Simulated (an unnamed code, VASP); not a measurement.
Two plane-wave programs on Si2MoN4

```
Mo N Si
1.0
     2.83518    0.00000    0.00000
    -1.41759    2.50544    0.00000
     0.00000    0.00000   37.67410
Mo N Si
1 4 2
Direct
  0.00284 0.00568 0.34506
  0.33535 0.67069 0.37832
  0.33535 0.67069 0.31181
  0.66390 0.32780 0.43780
  0.66390 0.32780 0.25233
  0.33267 0.66533 0.42435
  0.33267 0.66533 0.26578
```

Change from the starting cell: uniaxial_x strain -2.0%.

Alike in both runs: task single point; functional PBE; k mesh 12 × 12 × 1; occupations fermi-dirac, width 0.02 eV; no spin polarisation.

```csv
,VASP,unnamed code
version,VASP 6.6.1,unnamed code
potentials or method,"VASP PAW PBE potentials, release 64 (Mo_sv, N, Si)","plane waves, PAW"
plane-wave cutoff (eV),520,420
valence electrons in the cell,42,42
```

VASP gave:

| Item | Value |
| --- | --- |
| gap on the k mesh at the Fermi level (eV) | 2.05 |
| rms of the force components (eV/Å) | 0.108 |

Q: What did the unnamed code give for the same quantities?

A: gap on the k mesh at the Fermi level (eV): 2.05; rms of the force components (eV/Å): 0.118.

With one functional, cell and mesh, what is left measures potentials, basis and numerics. The unnamed code's warnings: xc potential rough in thin density.

Time and hardware:

- unnamed code: 17 s of wall time on 2 threads of an AMD EPYC 7R13 (Zen 3), started by `dft run input.yaml --threads 2 --pin off --max-ram 29491MiB --backend cpu --events-out ev --progress --plain --runs-dir out`.

Each run was timed once on a shared host, so it is rough. A run may also have computed things that aren't shown. The unnamed code was a development build.
